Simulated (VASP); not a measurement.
## K2S: single point with HSE06

Crystal: K2S.

```
K S
1.0
     0.00000    3.70272    3.70272
     3.70272    0.00000    3.70272
     3.70272    3.70272    0.00000
K S
2 1
Direct
  0.25000 0.25000 0.25000
  0.75000 0.75000 0.75000
  0.00000 0.00000 0.00000
```

```
Program                            : VASP 6.6.1
Task                               : single point
Functional                         : HSE06
Potentials or basis                : VASP PAW PBE potentials, release 64 (K_sv, S)
Cutoff                             : 400 eV
k mesh                             : 4 × 4 × 4
Occupations                        : methfessel-paxton, width 0.432 eV
Spin                               : no spin polarisation
Dipole correction                  : no
Grid for exact exchange (PRECFOCK) : Normal
Further INCAR settings             : ALGO = Normal; EDIFF = 1e-06; NBANDS = 19
Share of exact exchange            : 0.25
Screening parameter                : 0.2079 1/Å
```

The pressure is 0.2 GPa. The band gap on the k mesh is 3.31 eV (least direct gap 3.49 eV).

Levels at points of the mesh, in eV from the valence-band top:
| k point | band 10 | band 11 | band 12 | band 13 | band 14 | band 15 |
| --- | --- | --- | --- | --- | --- | --- |
| (0.00, 0.00, 0.00) | -0.19 | -0.19 | -0.19 | 3.31 | 6.70 | 6.70 |
| (0.50, 0.00, 0.00) | -0.64 | -0.06 | -0.06 | 5.72 | 6.07 | 6.96 |
| (0.50, 0.50, 0.00) | -0.77 | 0.00 | 0.00 | 4.44 | 6.45 | 7.81 |

Run time: 18 min on 1 thread of Oxide Virtual Turin-like Processor, on a shared host, peak memory 0.29 GiB.

Caveat: the PAW data sets were made with another functional, which shifts forces and pressure a little. A k mesh can miss the band edges.
